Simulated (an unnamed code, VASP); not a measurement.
# One calculation of Zr4O, two programs

File INCAR:

```
SYSTEM = Zr4O
PREC     = Accurate       ! precision mode
ENCUT    = 600            ! plane-wave cutoff, eV
EDIFF    = 1E-7           ! SCF threshold, eV
ISMEAR   = 0              ! smearing method
SIGMA    = 0.1            ! smearing width, eV
LREAL    = .FALSE.        ! projectors in reciprocal space
LASPH    = .TRUE.         ! aspherical terms in the spheres
NELM     = 120            ! most SCF steps
ALGO     = Normal         ! electronic algorithm
ISIF     = 3              ! what is computed and relaxed
LWAVE    = .FALSE.        ! write WAVECAR
LCHARG   = .FALSE.        ! write CHGCAR
GGA      = PE             ! functional
IBRION   = 2              ! ionic algorithm
NSW      = 90             ! ionic steps
EDIFFG   = -0.04          ! ionic threshold
GGA_COMPAT= .FALSE.      
NELMIN   = 4
```

File KPOINTS:

```
regular mesh
0
G
  4 4 4
  0 0 0
```

POSCAR

```
Zr4O
1.0
    4.1528122100      0.0000000000      0.0000000000
    0.0000000000      4.1528122100      0.0000000000
    0.0000000000      0.0000000000      4.1528122100
Zr O
4 1
Direct
    0.5000000000      0.5000000000      0.5000000000
    0.0000000000      0.5000000000      0.5000000000
    0.5000000000      0.0000000000      0.5000000000
    0.5000000000      0.5000000000      0.0000000000
    0.0000000000      0.0000000000      0.0000000000
```

Input for the unnamed code:

```yaml
crystal:
  lattice:
    - [4.15281221, 0.0, 0.0]
    - [0.0, 4.15281221, 0.0]
    - [0.0, 0.0, 4.15281221]
  atoms:
    - { symbol: Zr, position: [0.5, 0.5, 0.5] }
    - { symbol: Zr, position: [0.0, 0.5, 0.5] }
    - { symbol: Zr, position: [0.5, 0.0, 0.5] }
    - { symbol: Zr, position: [0.5, 0.5, 0.0] }
    - { symbol: O, position: [0.0, 0.0, 0.0] }
basis:
  ecutwfc: 420
kpoints:
  mp_grid: { grid: [4, 4, 4] }
hamiltonian:
  xc: pbe
scf:
  occupations: { method: gaussian, width: 0.1 }
  lower_state_search: "off"
output:
  forces: true
  stress: true
  eigenvalues: true
relax:
  adjacent_minimum: "off"
  f_tol: 0.04
  max_steps: 70
  cell: { stress_tol: 0.4 }
```

Change from the starting cell: species swapped into the Mn4N type (Pm-3m, No. 221).

Alike in both runs: task relaxation of cell and atoms; functional PBE; k mesh 4 × 4 × 4; occupations gaussian, width 0.1 eV; no spin polarisation.

|  | VASP | unnamed code |
| --- | --- | --- |
| version | VASP 6.6.1 | unnamed code |
| potentials or method | VASP PAW PBE potentials, release 64 (Zr_sv, O), cutoff 600 eV | scalar-relativistic, plane waves, PAW |
| valence electrons in the cell | 54 | 54 |

|  | VASP | unnamed code | unnamed code less VASP |
| --- | --- | --- | --- |
| gap on the k mesh at the Fermi level, each at its own relaxed structure (eV) | none | none | - |
| relaxed volume (Å³/atom) | 26.36 | 26.82 | +0.463 |
| relaxed cell length with the largest relative difference (Å) | 5.089 | 5.119 | +0.0297 |

A gap of «none» marks a metal or a gap that the smearing closes.

The k mesh is coarse, so the values compare programs but aren't converged. Noted on VASP's run: the volume moved by over 15 %.

Cost of the runs:

|  | unnamed code | VASP |
| --- | --- | --- |
| wall time | 26 s | not given |
| run on | 1 thread | 1 core |
| processor | Arm Neoverse V1 | Intel Xeon 6975P-C |
| launch command | `dft run input.yaml --threads 1 --pin off --max-ram 2048MiB --backend cpu --events-out ev --progress --plain --runs-dir out` | `mpirun -np 1 vasp_std > vasp.out` |

Each time is that of a single run on a host shared with other jobs, which can slow it. The unnamed code's time covers its whole relaxation, of 10 steps. The unnamed code was a development build. These times show the scale of the cost.
